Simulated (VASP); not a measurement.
# AlB2Sb3 (Imm2) in VASP: single point with PBE

Aim: the single point of AlB2Sb3 with PBE.

All numbers are computed with VASP 6.6.1; they aren't measurements. Logs are shortened: lines on timing, memory, paths and dates and some standing lists are left out, and cuts for length are marked.

## (1) The cell of the first run

It takes space group Imm2 (No. 44, orthorhombic). Conventional cell: a = 3.919 Å, b = 11.861 Å, c = 5.643 Å, α = 90.00°, β = 90.00°, γ = 90.00°. Al (site symmetry mm2) has 4 Sb at 2.61 to 2.67 Å within 3.4 Å. Within 3.0 Å of B (site symmetry m) lie 4 Sb at 2.30 to 2.35 Å. Sb (site symmetry m) has 3 B at 2.30 to 2.35 Å and 1 Al at 2.67 Å within 3.0 Å. Sb (site symmetry mm2) has 2 B at 2.31 Å and 2 Al at 2.61 Å within 3.1 Å.

## (2) Single point, PBE

The input, INCAR:

```
PREC     = Accurate       # precision mode
ENCUT    = 500            # plane-wave cutoff, eV
EDIFF    = 1E-6           # SCF threshold, eV
ISMEAR   = 0              # smearing method
SIGMA    = 0.2            # smearing width, eV
LREAL    = F              # projectors in reciprocal space
LASPH    = T              # aspherical terms in the spheres
NELM     = 120            # most SCF steps
ALGO     = Normal         # electronic algorithm
ISIF     = 2              # what is computed and relaxed
LWAVE    = F              # write WAVECAR
LCHARG   = F              # write CHGCAR
GGA      = PE             # functional
NBANDS   = 21             # bands
GGA_COMPAT= F
```

The input, KPOINTS:

```
Automatic mesh
0
Gamma
  5 5 5
```

The input, POSCAR:

```
AlB2Sb3
1.0
   -1.9594754684      5.9306932085      2.8216400483
    1.9594754684     -5.9306932085      2.8216400483
    1.9594754684      5.9306932085     -2.8216400483
Al B Sb
1 2 3
Direct
    0.0017349911      0.0017349911      0.0000000000
    0.3301447820      0.0017001438      0.3284446382
    0.6732555056      0.0017001438      0.6715553618
    0.4583240409      0.2743034358      0.1840206050
    0.0902828308      0.2743034358      0.8159793950
    0.6962578496      0.1962578496      0.5000000000
```

Potentials or basis: VASP PAW PBE potentials, release 64 (Al, B, Sb).

Run with:

```sh
> cat potpaw_PBE.64/Al/POTCAR potpaw_PBE.64/B/POTCAR potpaw_PBE.64/Sb/POTCAR > POTCAR
> mpirun -np 1 vasp_std > vasp.out
```

OUTCAR:

```text
PREC = Accurate
   ENCUT = 500
   EDIFF = 1E-6
   ISMEAR = 0
   LREAL = F
   LASPH = T
   NELM = 120
   ISIF = 2
   GGA = PE

 ion  position               nearest neighbor table
   1  0.002  0.002  0.000-   6 2.61   6 2.61   5 2.67   4 2.67
   2  0.330  0.002  0.328-   4 2.30   6 2.31   5 2.35   5 2.35
   3  0.673  0.002  0.672-   5 2.30   6 2.31   4 2.35   4 2.35
   4  0.458  0.274  0.184-   2 2.30   3 2.35   3 2.35   1 2.67   6 3.77   5 3.78   5 3.78   5 3.78
                             5 3.78   6 3.78   6 3.78
   5  0.090  0.274  0.816-   3 2.30   2 2.35   2 2.35   1 2.67   6 3.77   4 3.78   4 3.78   4 3.78
                             4 3.78   6 3.78   6 3.78
   6  0.696  0.196  0.500-   3 2.31   2 2.31   1 2.61   1 2.61   4 3.77   5 3.77   5 3.78   5 3.78
                             4 3.78   4 3.78

  LATTYP: Found a body centered orthorhombic cell.
 ALAT       =     3.9189509368
 B/A-ratio  =     1.4399976391
 C/A-ratio  =     3.0266738748

  Lattice vectors:

 A1 = (  -1.9594754684,   5.9306932085,  -2.8216400483)
 A2 = (   1.9594754684,   5.9306932085,   2.8216400483)
 A3 = (   1.9594754684,  -5.9306932085,  -2.8216400483)

Analysis of symmetry for initial positions (statically):
=====================================================================
 Subroutine PRICEL returns:
 Original cell was already a primitive cell.

 Routine SETGRP: Setting up the symmetry group for a
 body centered orthorhombic supercell.

 Subroutine GETGRP returns: Found  4 space group operations
 (whereof  4 operations were pure point group operations)
 out of a pool of  8 trial point group operations.

The static configuration has the point symmetry C_2v.

Analysis of symmetry for dynamics (positions and initial velocities):
=====================================================================
 Subroutine PRICEL returns:
 Original cell was already a primitive cell.

 Routine SETGRP: Setting up the symmetry group for a
 body centered orthorhombic supercell.

 Subroutine GETGRP returns: Found  4 space group operations
 (whereof  4 operations were pure point group operations)
 out of a pool of  8 trial point group operations.

The dynamic configuration has the point symmetry C_2v.

 Subroutine INISYM returns: Found  4 space group operations
 (whereof  4 operations are pure point group operations),
 and found     1 'primitive' translations

----------------------------------------------------------------------------------------

                                     Primitive cell

  volume of cell :     131.1617

  direct lattice vectors                    reciprocal lattice vectors
    -1.959475468  5.930693209  2.821640048     0.000000000  0.084307177  0.177201908
     1.959475468 -5.930693209  2.821640048     0.255170329  0.000000000  0.177201908
     1.959475468  5.930693209 -2.821640048     0.255170329  0.084307177  0.000000000

  length of vectors
     6.853781336  6.853781336  6.853781336     0.196235104  0.310664470  0.268737040

  position of ions in fractional coordinates (direct lattice)
     0.001734991  0.001734991  0.000000000
     0.330144782  0.001700144  0.328444638
     0.673255506  0.001700144  0.671555362
     0.458324041  0.274303436  0.184020605
     0.090282831  0.274303436  0.815979395
     0.696257850  0.196257850  0.500000000

  ion indices of the primitive-cell ions
   primitive index   ion index
                 1           1
                 2           2
                 3           3
                 4           4
                 5           5
                 6           6

----------------------------------------------------------------------------------------

 KPOINTS: Automatic mesh

Automatic generation of k-mesh.
 Grid dimensions read from file:
 generate k-points for:    5    5    5

 Generating k-lattice:

  Cartesian coordinates                     Fractional coordinates (reciprocal lattice)
     0.000000000  0.016861435  0.035440382     0.200000000  0.000000000 -0.000000000
     0.051034066  0.000000000  0.035440382     0.000000000  0.200000000  0.000000000
     0.051034066  0.016861435  0.000000000    -0.000000000  0.000000000  0.200000000

  Length of vectors
     0.039247021  0.062132894  0.053747408

  Shift w.r.t. Gamma in fractional coordinates (k-lattice)
     0.000000000  0.000000000  0.000000000

 Subroutine IBZKPT returns following result:
 ===========================================

 Found     27 irreducible k-points:

 Following reciprocal coordinates:
            Coordinates               Weight
  0.000000  0.000000  0.000000      1.000000
  0.200000  0.000000 -0.000000      4.000000
  0.400000  0.000000 -0.000000      4.000000
  0.000000  0.200000  0.000000      4.000000
  0.200000  0.200000 -0.000000      8.000000
  0.400000  0.200000  0.000000      8.000000
[... 16 lines left out ...]
 -0.400000 -0.200000  0.200000      4.000000
 -0.200000 -0.200000  0.200000      2.000000
 [... further k-points ...]
   k-points           NKPTS =     27   k-points in BZ     NKDIM =     27   number of bands    NBANDS=     21
   number of dos      NEDOS =    301   number of ions     NIONS =      6
   total plane-waves  NPLWV = 125000
   dimension x,y,z NGX =    50 NGY =   50 NGZ =   50
   dimension x,y,z NGXF=   100 NGYF=  100 NGZF=  100
   ions per type =               1   2   3
   NGX,Y,Z   is equivalent  to a cutoff of  12.13, 12.13, 12.13 a.u.
   NGXF,Y,Z  is equivalent  to a cutoff of  24.26, 24.26, 24.26 a.u.
 SYSTEM =  unknown system
   PREC   = accura    normal or accurate (medium, high low for compatibility)
   ISTART =      0    job   : 0-new  1-cont  2-samecut
   ICHARG =      2    charge: 1-file 2-atom 10-const
   ISPIN  =      1    spin polarized calculation?
   LNONCOLLINEAR =      F non collinear calculations
   LSORBIT =      F    spin-orbit coupling
   LASPH  =      T    aspherical Exc in radial PAW
   ENCUT  =  500.0 eV  36.75 Ry    6.06 a.u.  12.50 12.50 12.50*2*pi/ulx,y,z
   NELM   =    120;   NELMIN=  2; NELMDL= -5     # of ELM steps
   EDIFF  = 0.1E-05   stopping-criterion for ELM
   LREAL  =      F    real-space projection
   EDIFFG = 0.1E-04   stopping-criterion for IOM
   NSW    =      0    number of steps for IOM
   IBRION =     -1    ionic relax: 0-MD 1-quasi-New 2-CG
   NFREE  =      0    steps in history (QN), initial steepest desc. (CG)
   ISIF   =      2    stress and relaxation
   ISYM   =      2    0-nonsym 1-usesym 2-fastsym
   POTIM  = 0.5000    time-step for ionic-motion
   TEBEG  =    0.0;   TEEND  =   0.0 temperature during run
   PSTRESS=    0.0 pullay stress
   NELECT =      24.0000    total number of electrons
   NUPDOWN=      -1.0000    fix difference up-down
   EMIN   =  10.00;   EMAX   =-10.00  energy-range for DOS
   EFERMI =   0.00;   METHOD = LEGACY
   ISMEAR =     0;   SIGMA  =   0.20  broadening in eV -4-tet -1-fermi 0-gaus
   EFERMI_NEDOS =   21; number of points for ismear=-14 and -15
   IALGO  =     38    algorithm
   IMIX   =      4    mixing-type and parameters
     AMIX     =   0.40;   BMIX     =  1.00
     AMIX_MAG =   1.60;   BMIX_MAG =  1.00
  volume/ion in A,a.u.               =      21.86       147.52
  Fermi-wavevector in a.u.,A,eV,Ry     =   0.929415  1.756339 11.752876  0.863812
  Thomas-Fermi vector in A             =   2.055695
   LORBIT       =      0    0 simple, 1 ext, 2 COOP (PROOUT), +10 PAW based schemes
   GGA     = PE    functional components
   LHFCALC =     F    Hartree Fock is set to
   AEXX    =    0.0000 exact exchange contribution
   IVDW    =     0    specifies the selected vdW correction
   LEPSILON=     F    determine dielectric tensor
   LRPA    =     F    only Hartree local field effects (RPA)
 non-spin polarized calculation
 Gauss-broadening in eV      SIGMA  =   0.20
  energy-cutoff  :      500.00
  volume of cell :      131.16
 maximum number of plane-waves:      3344
 NGX is ok and might be reduce to    50

 number of electron      24.0000000 magnetization

 Free energy of the ion-electron system (eV)
  ---------------------------------------------------
  ext. energy  EPLUGINS =         0.00000000
  ---------------------------------------------------
  free energy    TOTEN  =       -27.65260341 eV

  energy without entropy =      -27.64854484  energy(sigma->0) =      -27.65057412

 E-fermi :   6.9106     XC(G=0):  -9.4668

 val. band max:        6.8105433425   @ k =   0.0000   0.0000   0.0000
 cond. band min:       7.0636142447   @ k =  -0.4000  -0.4000   0.4000
 fundamental gap:      0.2530709022
 Fermi energy:         6.9106438179

 k-point     1 :       0.0000    0.0000    0.0000
  band No.  band energies     occupation
      1      -6.1593      2.00000
      2      -3.2608      2.00000
      3      -3.1902      2.00000
      4      -1.0682      2.00000
      5       0.6438      2.00000
      6       1.7362      2.00000
[... 13 lines left out ...]
     20      11.6028      0.00000
     21      12.0059      0.00000

 k-point     2 :       0.2000    0.0000   -0.0000
  band No.  band energies     occupation
      1      -5.9728      2.00000
      2      -3.7465      2.00000
      3      -3.3116      2.00000
      4      -0.7609      2.00000
      5       0.2283      2.00000
      6       2.2991      2.00000
[... 13 lines left out ...]
     20      11.0439      0.00000
     21      11.5550      0.00000

 k-point     3 :       0.4000    0.0000   -0.0000
  band No.  band energies     occupation
      1      -5.4517      2.00000
      2      -4.5291      2.00000
      3      -3.6647      2.00000
      4      -0.6007      2.00000
      5       0.9023      2.00000
      6       2.6675      2.00000
[... 13 lines left out ...]
     20      10.8035      0.00000
     21      11.1137      0.00000
[... 457 lines left out ...]
 k-point    23 :      -0.4000   -0.2000    0.2000
  band No.  band energies     occupation
      1      -5.1564      2.00000
      2      -4.8252      2.00000
      3      -3.8895      2.00000
      4      -0.0341      2.00000
      5       1.1358      2.00000
      6       1.7385      2.00000
[... 13 lines left out ...]
     20      10.6683      0.00000
     21      11.8214      0.00000

 k-point    24 :      -0.2000   -0.2000    0.2000
  band No.  band energies     occupation
      1      -5.5651      2.00000
      2      -4.3428      2.00000
      3      -3.6456      2.00000
      4      -0.3241      2.00000
      5       0.0649      2.00000
      6       3.4722      2.00000
[... 13 lines left out ...]
     20      11.0888      0.00000
     21      11.1672      0.00000

 [... further k-points ...]

------------------------ aborting loop because EDIFF is reached ----------------------------------------

  FORCE on cell =-STRESS in cart. coord.  units (eV):
  Direction    XX          YY          ZZ          XY          YZ          ZX
  --------------------------------------------------------------------------------------
  -------------------------------------------------------------------------------------
  Total        0.2664898      0.2777280      0.2919361      0.0000000      0.0000000      0.0000000
  in kB        3.2552494      3.3925275      3.5660833      0.0000000      0.0000000      0.0000000
  external PRESSURE =       3.4046201 kB  Pullay stress =       0.0000000 kB

 VOLUME and BASIS-vectors are now :
 -----------------------------------------------------------------------------
  energy-cutoff  :      500.00
  volume of cell :      131.16
      direct lattice vectors                 reciprocal lattice vectors
    -1.959475468  5.930693209  2.821640048     0.000000000  0.084307177  0.177201908
     1.959475468 -5.930693209  2.821640048     0.255170329  0.000000000  0.177201908
     1.959475468  5.930693209 -2.821640048     0.255170329  0.084307177  0.000000000

 POSITION                                       TOTAL-FORCE (eV/Angst)
 -----------------------------------------------------------------------------------
      0.00000      0.00000      0.00979         0.000000      0.000000      0.017498
      0.00000      3.89581      0.00959         0.000000     -0.005752     -0.010735
      0.00000      7.96558      0.00959        -0.000000      0.005752     -0.010735
     -0.00000      2.18274      1.54797        -0.000000     -0.001453      0.001651
      1.95948      3.74795     -1.27367         0.000000      0.001453      0.001651
      0.00000      5.93069      1.10754         0.000000     -0.000000      0.000672
 -----------------------------------------------------------------------------------
    total drift:                               -0.000000     -0.000001      0.001817

  FREE ENERGIE OF THE ION-ELECTRON SYSTEM (eV)
  ---------------------------------------------------
  free  energy   TOTEN  =       -27.6526034066 eV

  energy  without entropy=      -27.6485448355  energy(sigma->0) =      -27.65057412
```

It took 2.1 min on 1 thread of Intel Xeon 8481C, shared host; peak memory 0.37 GiB.

Results:

```
Free energy            : -27.6526 eV
Pressure               : 0.3 GPa
Largest force          : 0.017 eV/Å
Band gap on the k mesh : 0.25 eV (least direct gap 0.61 eV)
```

Forces on the atoms (eV/Å):
```
Al   0.000  0.000  0.017
B    0.000 -0.006 -0.011
B    0.000  0.006 -0.011
Sb   0.000 -0.001  0.002
Sb   0.000  0.001  0.002
Sb   0.000  0.000  0.001
```

Levels at points of the mesh, in eV from the valence-band top:
| k point | band 8 | band 9 | band 10 | band 11 | band 12 | band 13 | band 14 | band 15 | band 16 | band 17 |
| --- | --- | --- | --- | --- | --- | --- | --- | --- | --- | --- |
| (0.00, 0.00, 0.00) | -3.30 | -2.31 | -0.50 | -0.47 | 0.00 | 0.85 | 0.89 | 1.97 | 2.30 | 2.36 |

Caveat: semilocal functionals underestimate gaps, and a narrow one can read as zero; spin-orbit coupling is left out, which moves the levels of the heavy elements. A k mesh can miss the band edges.
